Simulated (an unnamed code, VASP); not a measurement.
## MgO in VASP and in the unnamed code

File INCAR:

```
SYSTEM = MgO
  PREC = Accurate
  ENCUT = 840
  EDIFF = 1E-6
  ISMEAR = 0
  SIGMA = 0.1
  LREAL = .FALSE.
  LASPH = .TRUE.
  NELM = 120
  ALGO = Normal
  ISIF = 2
  LWAVE = .FALSE.
  LCHARG = .FALSE.
  GGA = CA
  NBANDS = 15
  GGA_COMPAT = .FALSE.
```

Contents of KPOINTS:

```
regular mesh
0
G
  8 8 8
  0 0 0
```

File POSCAR:

```
MgO
1.0
    0.0000000000      2.0970013900      2.0970013900
    2.0970013900      0.0000000000      2.0970013900
    2.0970013900      2.0970013900      0.0000000000
Mg O
1 1
Direct
    0.0000000000      0.0000000000      0.0000000000
    0.5000000000      0.5000000000      0.5000000000
```

Input for the unnamed code:

```yaml
crystal:
  lattice:
    - [0.0, 2.09700139, 2.09700139]
    - [2.09700139, 0.0, 2.09700139]
    - [2.09700139, 2.09700139, 0.0]
  atoms:
    - { symbol: Mg, position: [0.0, 0.0, 0.0] }
    - { symbol: O, position: [0.5, 0.5, 0.5] }
basis:
  ecutwfc: 420
kpoints:
  mp_grid: { grid: [8, 8, 8] }
hamiltonian:
  xc: lda
scf:
  occupations: { method: gaussian, width: 0.1 }
output:
  forces: true
  stress: true
  eigenvalues: true
```

Alike in both runs: task single point; functional LDA; k mesh 8 × 8 × 8; occupations gaussian, width 0.1 eV; no spin polarisation.

```csv
,VASP,unnamed code
version,VASP 6.6.1,unnamed code
potentials or method,"VASP PAW LDA potentials, release 64 (Mg_sv, O)","scalar-relativistic, plane waves, PAW"
plane-wave cutoff (eV),840,420
valence electrons in the cell,16,16
```

|  | VASP | unnamed code | unnamed code less VASP |
| --- | --- | --- | --- |
| gap on the k mesh at the Fermi level (eV) | 4.79 | 4.78 | -0.011 |
| least direct gap on the mesh (eV) | 4.79 | 4.78 | -0.011 |
| pressure (GPa) | -3.6 | -4.1 | -0.56 |

LDA's correlation is that of Perdew and Zunger in VASP and of Perdew and Wang (1992) in the unnamed code.

Cost of the runs:

|  | VASP | unnamed code |
| --- | --- | --- |
| wall time | not given | 0.85 s |
| run on | 1 core | 4 threads |
| processor | Intel Xeon Platinum 8259CL (Skylake/Cascade Lake) | AMD EPYC (Zen 3) |
| launch command | `mpirun -np 1 vasp_std > vasp.out` | `dft run input.yaml --threads 4 --pin off --max-ram 8192MiB --backend cpu --events-out ev --progress --plain --runs-dir out` |

Each time is that of a single run on a shared host, so it is rough. A run may also have computed things that aren't shown. The unnamed code was a development build.
